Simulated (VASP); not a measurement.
# PrAlF (P4/mmm) in VASP: a series of runs

The runs below take PrAlF through single point, relaxation of cell and atoms, with PBE.

All numbers are computed with VASP 6.6.1; they aren't measurements. Logs are shortened: lines on timing, memory, paths and dates and some standing lists are left out, and cuts for length are marked.

## Step 1: The cell of the first run

Symmetry: P4/mmm, No. 123, tetragonal system. The conventional cell has a = 3.307 Å, b = 3.307 Å, c = 4.645 Å, α = 90.00°, β = 90.00°, γ = 90.00°. Within 3.1 Å of Pr (site symmetry 4/mmm) lie 2 Al at 2.32 Å and 4 F at 2.34 Å. Al (site symmetry 4/mmm) has 2 Pr at 2.32 Å within 3.1 Å. Within 3.1 Å of F (site symmetry 4/mmm) lie 4 Pr at 2.34 Å.

The cell was generated, and may not be a known phase.

## Step 2: Single point, PBE

Contents of INCAR:

```
PREC     = Accurate       # precision mode
ENCUT    = 600            # plane-wave cutoff, eV
EDIFF    = 1E-6           # SCF threshold, eV
ISMEAR   = 0              # smearing method
SIGMA    = 0.1            # smearing width, eV
LREAL    = False          # projectors in reciprocal space
LASPH    = True           # aspherical terms in the spheres
NELM     = 200            # most SCF steps
ALGO     = Normal         # electronic algorithm
ISIF     = 2              # what is computed and relaxed
LWAVE    = False          # write WAVECAR
LCHARG   = False          # write CHGCAR
GGA      = PE             # functional
NBANDS   = 18             # bands
GGA_COMPAT= False        
LMAXMIX  = 6              # l up to which the mixer works
```

Contents of KPOINTS:

```
Automatic mesh
0
Gamma
  6 6 4
```

Contents of POSCAR:

```
PrAlF
1.0
    3.3066519800      0.0000000000      0.0000000000
    0.0000000000      3.3066519800      0.0000000000
    0.0000000000      0.0000000000      4.6448524900
Pr Al F
1 1 1
Direct
    0.5000000000      0.5000000000      0.0000000000
    0.5000000000      0.5000000000      0.5000000000
    0.0000000000      0.0000000000      0.0000000000
```

Potentials or basis: VASP PAW PBE potentials, release 64 (Pr_3, Al, F), 4f in core.

Run with:

```sh
cat potpaw_PBE.64/Pr_3/POTCAR potpaw_PBE.64/Al/POTCAR potpaw_PBE.64/F/POTCAR > POTCAR
mpirun -np 1 vasp_std > vasp.out
```

OUTCAR:

```text
PREC = Accurate
   ENCUT = 600
   EDIFF = 1E-6
   ISMEAR = 0
   LREAL = False
   LASPH = True
   NELM = 200
   ISIF = 2
   GGA = PE

 ion  position               nearest neighbor table
   1  0.500  0.500  0.000-   2 2.32   2 2.32   3 2.34   3 2.34   3 2.34   3 2.34
   2  0.500  0.500  0.500-   1 2.32   1 2.32
   3  0.000  0.000  0.000-   1 2.34   1 2.34   1 2.34   1 2.34

  LATTYP: Found a simple tetragonal cell.
 ALAT       =     3.3066519800
 C/A-ratio  =     1.4046995324

  Lattice vectors:

 A1 = (   3.3066519800,   0.0000000000,   0.0000000000)
 A2 = (   0.0000000000,   3.3066519800,   0.0000000000)
 A3 = (   0.0000000000,   0.0000000000,   4.6448524900)

Analysis of symmetry for initial positions (statically):
=====================================================================
 Subroutine PRICEL returns:
 Original cell was already a primitive cell.

 Routine SETGRP: Setting up the symmetry group for a
 simple tetragonal supercell.

 Subroutine GETGRP returns: Found 16 space group operations
 (whereof 16 operations were pure point group operations)
 out of a pool of 16 trial point group operations.

The static configuration has the point symmetry D_4h.

Analysis of symmetry for dynamics (positions and initial velocities):
=====================================================================
 Subroutine PRICEL returns:
 Original cell was already a primitive cell.

 Routine SETGRP: Setting up the symmetry group for a
 simple tetragonal supercell.

 Subroutine GETGRP returns: Found 16 space group operations
 (whereof 16 operations were pure point group operations)
 out of a pool of 16 trial point group operations.

The dynamic configuration has the point symmetry D_4h.

 Subroutine INISYM returns: Found 16 space group operations
 (whereof 16 operations are pure point group operations),
 and found     1 'primitive' translations

----------------------------------------------------------------------------------------

                                     Primitive cell

  volume of cell :      50.7866

  direct lattice vectors                    reciprocal lattice vectors
     3.306651980  0.000000000  0.000000000     0.302420698  0.000000000  0.000000000
     0.000000000  3.306651980  0.000000000     0.000000000  0.302420698  0.000000000
     0.000000000  0.000000000  4.644852490     0.000000000  0.000000000  0.215292090

  length of vectors
     3.306651980  3.306651980  4.644852490     0.302420698  0.302420698  0.215292090

  position of ions in fractional coordinates (direct lattice)
     0.500000000  0.500000000  0.000000000
     0.500000000  0.500000000  0.500000000
     0.000000000  0.000000000  0.000000000

  ion indices of the primitive-cell ions
   primitive index   ion index
                 1           1
                 2           2
                 3           3

----------------------------------------------------------------------------------------

 KPOINTS: Automatic mesh

Automatic generation of k-mesh.
 Grid dimensions read from file:
 generate k-points for:    6    6    4

 Generating k-lattice:

  Cartesian coordinates                     Fractional coordinates (reciprocal lattice)
     0.050403450  0.000000000  0.000000000     0.166666667  0.000000000  0.000000000
     0.000000000  0.050403450  0.000000000     0.000000000  0.166666667  0.000000000
     0.000000000  0.000000000  0.053823022     0.000000000  0.000000000  0.250000000

  Length of vectors
     0.050403450  0.050403450  0.053823022

  Shift w.r.t. Gamma in fractional coordinates (k-lattice)
     0.000000000  0.000000000  0.000000000

 Subroutine IBZKPT returns following result:
 ===========================================

 Found     30 irreducible k-points:

 Following reciprocal coordinates:
            Coordinates               Weight
  0.000000  0.000000  0.000000      1.000000
  0.166667  0.000000  0.000000      4.000000
  0.333333  0.000000  0.000000      4.000000
  0.500000  0.000000  0.000000      2.000000
  0.166667  0.166667  0.000000      4.000000
  0.333333  0.166667  0.000000      8.000000
[... 16 lines left out ...]
  0.333333  0.000000  0.500000      4.000000
  0.500000  0.000000  0.500000      2.000000
 [... further k-points ...]
   k-points           NKPTS =     30   k-points in BZ     NKDIM =     30   number of bands    NBANDS=     18
   number of dos      NEDOS =    301   number of ions     NIONS =      3
   total plane-waves  NPLWV =  31360
   dimension x,y,z NGX =    28 NGY =   28 NGZ =   40
   dimension x,y,z NGXF=    56 NGYF=   56 NGZF=   80
   ions per type =               1   1   1
   NGX,Y,Z   is equivalent  to a cutoff of  14.08, 14.08, 14.32 a.u.
   NGXF,Y,Z  is equivalent  to a cutoff of  28.15, 28.15, 28.63 a.u.
 SYSTEM =  unknown system
   PREC   = accura    normal or accurate (medium, high low for compatibility)
   ISTART =      0    job   : 0-new  1-cont  2-samecut
   ICHARG =      2    charge: 1-file 2-atom 10-const
   ISPIN  =      1    spin polarized calculation?
   LNONCOLLINEAR =      F non collinear calculations
   LSORBIT =      F    spin-orbit coupling
   LASPH  =      T    aspherical Exc in radial PAW
   ENCUT  =  600.0 eV  44.10 Ry    6.64 a.u.   6.60  6.60  9.28*2*pi/ulx,y,z
   NELM   =    200;   NELMIN=  2; NELMDL= -5     # of ELM steps
   EDIFF  = 0.1E-05   stopping-criterion for ELM
   LREAL  =      F    real-space projection
   EDIFFG = 0.1E-04   stopping-criterion for IOM
   NSW    =      0    number of steps for IOM
   IBRION =     -1    ionic relax: 0-MD 1-quasi-New 2-CG
   NFREE  =      0    steps in history (QN), initial steepest desc. (CG)
   ISIF   =      2    stress and relaxation
   ISYM   =      2    0-nonsym 1-usesym 2-fastsym
   POTIM  = 0.5000    time-step for ionic-motion
   TEBEG  =    0.0;   TEEND  =   0.0 temperature during run
   PSTRESS=    0.0 pullay stress
   NELECT =      21.0000    total number of electrons
   NUPDOWN=      -1.0000    fix difference up-down
   EMIN   =  10.00;   EMAX   =-10.00  energy-range for DOS
   EFERMI =   0.00;   METHOD = LEGACY
   ISMEAR =     0;   SIGMA  =   0.10  broadening in eV -4-tet -1-fermi 0-gaus
   EFERMI_NEDOS =   21; number of points for ismear=-14 and -15
   IALGO  =     38    algorithm
   IMIX   =      4    mixing-type and parameters
     AMIX     =   0.40;   BMIX     =  1.00
     AMIX_MAG =   1.60;   BMIX_MAG =  1.00
  volume/ion in A,a.u.               =      16.93       114.24
  Fermi-wavevector in a.u.,A,eV,Ry     =   1.219640  2.304785 20.238959  1.487522
  Thomas-Fermi vector in A             =   2.354885
   LORBIT       =      0    0 simple, 1 ext, 2 COOP (PROOUT), +10 PAW based schemes
   GGA     = PE    functional components
   LHFCALC =     F    Hartree Fock is set to
   AEXX    =    0.0000 exact exchange contribution
   IVDW    =     0    specifies the selected vdW correction
   LEPSILON=     F    determine dielectric tensor
   LRPA    =     F    only Hartree local field effects (RPA)
 non-spin polarized calculation
 Gauss-broadening in eV      SIGMA  =   0.10
  energy-cutoff  :      600.00
  volume of cell :       50.79
 maximum number of plane-waves:      1715
 NGX is ok and might be reduce to    28
   NGX = 13   NGY = 13   NGZ = 19

 number of electron      21.0000014 magnetization

 Free energy of the ion-electron system (eV)
  ---------------------------------------------------
  ext. energy  EPLUGINS =         0.00000000
  ---------------------------------------------------
  free energy    TOTEN  =       -10.25689815 eV

  energy without entropy =      -10.25043279  energy(sigma->0) =      -10.25366547

 E-fermi :   6.1548     XC(G=0): -10.5364

 val. band max:        6.0971962714   @ k =   0.5000   0.1667   0.0000
 cond. band min:       6.1940234084   @ k =   0.1667   0.0000   0.2500
 fundamental gap:      0.0968271371
 Fermi energy:         6.1548024808

 k-point     1 :       0.0000    0.0000    0.0000
  band No.  band energies     occupation
      1     -30.6702      2.00000
      2     -20.0679      2.00000
      3     -13.4602      2.00000
      4     -12.0943      2.00000
      5     -12.0943      2.00000
      6      -1.1594      2.00000
[... 10 lines left out ...]
     17      11.5414      0.00000
     18      13.7934      0.00000

 k-point     2 :       0.1667    0.0000    0.0000
  band No.  band energies     occupation
      1     -30.6050      2.00000
      2     -20.2581      2.00000
      3     -13.4018      2.00000
      4     -12.0927      2.00000
      5     -11.9896      2.00000
      6      -1.5605      2.00000
[... 10 lines left out ...]
     17      12.1108      0.00000
     18      14.1483      0.00000

 k-point     3 :       0.3333    0.0000    0.0000
  band No.  band energies     occupation
      1     -30.4693      2.00000
      2     -20.6396      2.00000
      3     -13.2812      2.00000
      4     -12.0620      2.00000
      5     -11.7647      2.00000
      6      -2.4329      2.00000
[... 10 lines left out ...]
     17      13.0866      0.00000
     18      15.3278      0.00000

 k-point     4 :       0.5000    0.0000    0.0000
  band No.  band energies     occupation
      1     -30.3987      2.00000
      2     -20.8309      2.00000
      3     -13.2187      2.00000
      4     -12.0340      2.00000
      5     -11.6429      2.00000
      6      -2.8226      2.00000
[... 10 lines left out ...]
     17      13.1720      0.00000
     18      16.9812      0.00000

 k-point     5 :       0.1667    0.1667    0.0000
  band No.  band energies     occupation
      1     -30.5442      2.00000
      2     -20.3661      2.00000
      3     -13.3464      2.00000
      4     -12.5119      2.00000
      5     -11.7107      2.00000
      6      -2.3773      2.00000
[... 10 lines left out ...]
     17      12.1863      0.00000
     18      15.4383      0.00000

 k-point     6 :       0.3333    0.1667    0.0000
  band No.  band energies     occupation
      1     -30.4182      2.00000
      2     -20.6012      2.00000
      3     -13.2321      2.00000
      4     -12.6546      2.00000
      5     -11.8570      2.00000
      6      -2.6484      2.00000
[... 10 lines left out ...]
     17      12.7133      0.00000
     18      16.0414      0.00000

 k-point     7 :       0.5000    0.1667    0.0000
  band No.  band energies     occupation
      1     -30.3528      2.00000
      2     -20.7278      2.00000
      3     -13.1730      2.00000
      4     -12.4475      2.00000
      5     -12.2130      2.00000
      6      -2.2130      2.00000
[... 10 lines left out ...]
     17      14.1778      0.00000
     18      15.1728      0.00000

 k-point     8 :       0.3333    0.3333    0.0000
  band No.  band energies     occupation
      1     -30.3130      2.00000
      2     -20.5323      2.00000
      3     -13.2470      2.00000
      4     -13.1312      2.00000
      5     -12.5389      2.00000
      6      -1.9448      2.00000
[... 10 lines left out ...]
     17      13.6382      0.00000
     18      14.6362      0.00000
[... 229 lines left out ...]
     17      12.3911      0.00000
     18      16.5140      0.00000

 k-point    20 :       0.5000    0.5000    0.2500
  band No.  band energies     occupation
      1     -30.2047      2.00000
      2     -20.3787      2.00000
      3     -13.5706      2.00000
      4     -13.5706      2.00000
      5     -13.1196      2.00000
      6      -1.2644      2.00000
[... 10 lines left out ...]
     17      14.2869      0.00000
     18      16.9651      0.00000

 k-point    21 :       0.0000    0.0000    0.5000
  band No.  band energies     occupation
      1     -30.6572      2.00000
      2     -20.0661      2.00000
      3     -13.6878      2.00000
      4     -12.0914      2.00000
      5     -12.0914      2.00000
      6      -1.4180      2.00000
[... 10 lines left out ...]
     17      16.1598      0.00000
     18      16.4608      0.00000

 k-point    22 :       0.1667    0.0000    0.5000
  band No.  band energies     occupation
      1     -30.5920      2.00000
      2     -20.2562      2.00000
      3     -13.6222      2.00000
      4     -12.0878      2.00000
      5     -11.9870      2.00000
      6      -1.5529      2.00000
[... 10 lines left out ...]
     17      14.7031      0.00000
     18      16.0850      0.00000

 k-point    23 :       0.3333    0.0000    0.5000
  band No.  band energies     occupation
      1     -30.4565      2.00000
      2     -20.6373      2.00000
      3     -13.4861      2.00000
      4     -12.0536      2.00000
      5     -11.7626      2.00000
      6      -2.4146      2.00000
[... 10 lines left out ...]
     17      14.7061      0.00000
     18      14.9565      0.00000

 k-point    24 :       0.5000    0.0000    0.5000
  band No.  band energies     occupation
      1     -30.3858      2.00000
      2     -20.8285      2.00000
      3     -13.4154      2.00000
      4     -12.0241      2.00000
      5     -11.6411      2.00000
      6      -2.8049      2.00000
[... 10 lines left out ...]
     17      15.0726      0.00000
     18      15.7740      0.00000

 [... further k-points ...]

------------------------ aborting loop because EDIFF is reached ----------------------------------------

  FORCE on cell =-STRESS in cart. coord.  units (eV):
  Direction    XX          YY          ZZ          XY          YZ          ZX
  --------------------------------------------------------------------------------------
  -------------------------------------------------------------------------------------
  Total        4.3662475      4.3662475     29.3915884      0.0000000      0.0000000      0.0000000
  in kB      137.7431569    137.7431569    927.2241521      0.0000000      0.0000000      0.0000000
  external PRESSURE =     400.9034886 kB  Pullay stress =       0.0000000 kB

 VOLUME and BASIS-vectors are now :
 -----------------------------------------------------------------------------
  energy-cutoff  :      600.00
  volume of cell :       50.79
      direct lattice vectors                 reciprocal lattice vectors
     3.306651980  0.000000000  0.000000000     0.302420698  0.000000000  0.000000000
     0.000000000  3.306651980  0.000000000     0.000000000  0.302420698  0.000000000
     0.000000000  0.000000000  4.644852490     0.000000000  0.000000000  0.215292090

 POSITION                                       TOTAL-FORCE (eV/Angst)
 -----------------------------------------------------------------------------------
      1.65333      1.65333      0.00000         0.000000      0.000000      0.000000
      1.65333      1.65333      2.32243         0.000000      0.000000      0.000000
      0.00000      0.00000      0.00000         0.000000      0.000000      0.000000
 -----------------------------------------------------------------------------------
    total drift:                               -0.000000      0.000000     -0.000000

  FREE ENERGIE OF THE ION-ELECTRON SYSTEM (eV)
  ---------------------------------------------------
  free  energy   TOTEN  =       -10.2568981518 eV

  energy  without entropy=      -10.2504327911  energy(sigma->0) =      -10.25366547
```

It took 23 s on 1 thread of Intel Xeon Platinum 8375C at 2.90GHz (Ice Lake), shared host; peak memory 0.2 GiB.

Results:

```yaml
Free_energy: -10.2569 eV
Pressure: 40.1 GPa
Band_gap_on_the_k_mesh: zero (an odd number of electrons rules out a gap without spin polarisation)
```

Stress tensor (GPa, compression positive):
```
13.77  0.00  0.00
 0.00 13.77  0.00
 0.00  0.00 92.72
```

Levels at points of the mesh, in eV from the Fermi level:
```tsv
k point	band 9	band 10	band 11	band 12	band 13	band 14
(0.00, 0.00, 0.00)	-7.12	-1.66	1.37	2.50	2.50	4.08
(0.50, 0.00, 0.00)	-5.24	-1.93	0.17	2.15	3.13	5.38
(0.50, 0.50, 0.00)	-3.46	-0.81	-0.81	-0.13	-0.13	2.00
(0.00, 0.00, 0.50)	-4.26	-1.93	-1.46	1.29	1.29	2.22
(0.50, 0.00, 0.50)	-2.60	-2.30	-0.98	2.16	2.43	4.88
(0.50, 0.50, 0.50)	-2.97	-2.97	-0.28	0.89	3.64	3.94
```

Caveat: the stress differs along the axes, from 14 to 93 GPa; spin-orbit coupling is left out, which moves the levels of the heavy elements; the 4f electrons are frozen in the core, so they carry no moment and show no levels; an odd number of electrons without spin polarisation forces a metal; a magnetic or distorted state may lie lower; the run has no spin polarisation. Spin polarisation is off, so any magnetic state and its effect on volume and gap are missing.

## Step 3: Single point, PBE

This run uses another cell than the first one, of 24.94 Å³/atom.

Contents of INCAR:

```
SYSTEM = PrAlF
PREC = Accurate
ENCUT = 600
EDIFF = 1E-6
ISMEAR = 0
SIGMA = 0.1
LREAL = .FALSE.
LASPH = .TRUE.
NELM = 200
ALGO = Normal
ISIF = 2
LWAVE = .FALSE.
LCHARG = .FALSE.
GGA = PE
NBANDS = 18
GGA_COMPAT = .FALSE.
LMAXMIX = 6
```

Contents of KPOINTS:

```
regular mesh
0
G
  6 6 4
  0 0 0
```

Contents of POSCAR:

```
PrAlF
1.0
    3.4715508374      0.0000000000      0.0000000000
    0.0000000000      3.4715508374      0.0000000000
    0.0000000000      0.0000000000      6.2075057773
Pr Al F
1 1 1
Direct
    0.5000000000      0.5000000000      0.0000000000
    0.5000000000      0.5000000000      0.5000000000
    0.0000000000      0.0000000000      0.0000000000
```

Potentials or basis: VASP PAW PBE potentials, release 64 (Pr_3, Al, F), 4f in core.

Run with:

```sh
cat potpaw_PBE.64/Pr_3/POTCAR potpaw_PBE.64/Al/POTCAR potpaw_PBE.64/F/POTCAR > POTCAR
mpirun -np 1 vasp_std > vasp.out
```

Wall time 33 s (1 thread of Intel Xeon Platinum 8375C at 2.90GHz (Ice Lake), shared host); peak memory 0.22 GiB.

The run converged. Its results:

```yaml
Free_energy: -13.9697 eV
Pressure: -0.1 GPa
Band_gap_on_the_k_mesh: zero (an odd number of electrons rules out a gap without spin polarisation)
```

Stress tensor (GPa, compression positive):
```
-0.11  0.00  0.00
 0.00 -0.11  0.00
 0.00  0.00  0.05
```

Levels at points of the mesh, in eV from the Fermi level:
```csv
k point,band 7,band 8,band 9,band 10,band 11,band 12,band 13,band 14,band 15,band 16
"(0.00, 0.00, 0.00)",-7.29,-7.16,-6.05,-1.42,-0.05,1.48,2.71,3.00,3.00,4.22
"(0.50, 0.00, 0.00)",-8.51,-7.46,-4.21,-1.40,0.40,1.42,1.75,3.56,3.72,5.88
"(0.50, 0.50, 0.00)",-7.02,-7.02,-2.42,-0.04,-0.04,0.29,0.29,2.20,3.17,4.44
"(0.00, 0.00, 0.50)",-7.29,-7.24,-5.28,-2.39,-1.41,1.52,2.64,2.64,4.23,6.44
"(0.50, 0.00, 0.50)",-8.51,-7.48,-3.48,-1.67,-1.05,1.79,2.42,3.00,3.33,5.91
"(0.50, 0.50, 0.50)",-7.02,-7.02,-1.35,-1.07,-1.07,0.05,2.58,2.69,2.69,3.78
```

Caveat: spin-orbit coupling is left out, which moves the levels of the heavy elements; the 4f electrons are frozen in the core, so they carry no moment and show no levels; an odd number of electrons without spin polarisation forces a metal; a magnetic or distorted state may lie lower; the run has no spin polarisation. Spin polarisation is off, so any magnetic state and its effect on volume and gap are missing.

(Part 1 of 2 ends here.)

The gap in the log of VASP goes by the Fermi energy; the results here count the filled bands.